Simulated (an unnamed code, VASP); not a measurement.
**Two plane-wave programs on Cd4SeS3**

Contents of INCAR:

```
PREC = Accurate
ENCUT = 520
EDIFF = 1E-6
ISMEAR = 0
SIGMA = 0.02
LREAL = F
LASPH = T
NELM = 100
ALGO = Normal
ISIF = 2
LWAVE = F
LCHARG = F
GGA = PE
NBANDS = 46
```

File KPOINTS:

```
regular mesh
0
Gamma
  6 6 6
```

Contents of POSCAR:

```
Cd4SeS3
1.0
    5.9919743000      0.0000000000      0.0000000000
    0.0000000000      5.9919743000      0.0000000000
    0.0000000000      0.0000000000      5.9919743000
Cd Se S
4 1 3
Direct
    0.2442710000      0.7557290000      0.2442710000
    0.2442710000      0.2442710000      0.7557290000
    0.7557290000      0.7557290000      0.7557290000
    0.7557290000      0.2442710000      0.2442710000
    0.5000000000      0.5000000000      0.5000000000
    0.5000000000      0.0000000000      0.0000000000
    0.0000000000      0.0000000000      0.5000000000
    0.0000000000      0.5000000000      0.0000000000
```

Input for the unnamed code:

```yaml
crystal:
  lattice:
    - [5.9919743, 0.0, 0.0]
    - [0.0, 5.9919743, 0.0]
    - [0.0, 0.0, 5.9919743]
  atoms:
    - { symbol: Cd, position: [0.244271, 0.755729, 0.244271] }
    - { symbol: Cd, position: [0.244271, 0.244271, 0.755729] }
    - { symbol: Cd, position: [0.755729, 0.755729, 0.755729] }
    - { symbol: Cd, position: [0.755729, 0.244271, 0.244271] }
    - { symbol: Se, position: [0.5, 0.5, 0.5] }
    - { symbol: S, position: [0.5, 0.0, 0.0] }
    - { symbol: S, position: [0.0, 0.0, 0.5] }
    - { symbol: S, position: [0.0, 0.5, 0.0] }
basis:
  ecutwfc: 420
kpoints:
  mp_grid: { grid: [6, 6, 6] }
  band_path:
    path:
      - [[0.0, 0.0, 0.0], [0.0, 0.5, 0.0], [0.5, 0.5, 0.0], [0.0, 0.0, 0.0], [0.5, 0.5, 0.5], [0.0, 0.5, 0.0]]
      - [[0.5, 0.5, 0.5], [0.5, 0.5, 0.0]]
    npoints: 14
hamiltonian:
  xc: pbe
scf:
  occupations: { method: gaussian, width: 0.02 }
  n_extra_bands: 20
output:
  forces: true
  stress: true
  eigenvalues: true
  populations: true
  dos: { projected: true, de: 0.02, nscf_kmesh: { grid: [9, 9, 9] } }
  bader: true
```

Alike in both runs: task single point; functional PBE; k mesh 6 × 6 × 6; occupations gaussian, width 0.02 eV; no spin polarisation.

|  | VASP | unnamed code |
| --- | --- | --- |
| version | VASP 6.6.1 | unnamed code |
| potentials or method | VASP PAW PBE potentials, release 64 (Cd, Se, S) | scalar-relativistic, plane waves, PAW |
| plane-wave cutoff (eV) | 520 | 420 |
| valence electrons in the cell | 72 | 114 |

The unnamed code gave:

```
gap on the k mesh at the Fermi level (eV) : 0.87
least direct gap on the mesh (eV)         : 0.87
pressure (GPa)                            : 0.0
rms of the force components (eV/Å)        : 0.007
```

Which values does VASP return?

gap on the k mesh at the Fermi level (eV): 0.88; least direct gap on the mesh (eV): 0.88; pressure (GPa): 0.3; rms of the force components (eV/Å): 0.007.

Atom by atom the forces differ by 0.000 eV/Å (rms over components). VASP's potentials hold 72 valence electrons a cell and the unnamed code's 114, so a difference there can come from the potentials and not from the codes.

How long it took:

- unnamed code: 69 s of wall time on 4 threads of an Arm Neoverse V1, started by `dft run input.yaml --threads 4 --pin off --max-ram 8192MiB --backend cpu --events-out ev --progress --plain --runs-dir out`.

Each time is that of a single run on a shared host, so it is rough. A time includes anything else that the run computed. The unnamed code was a development build.
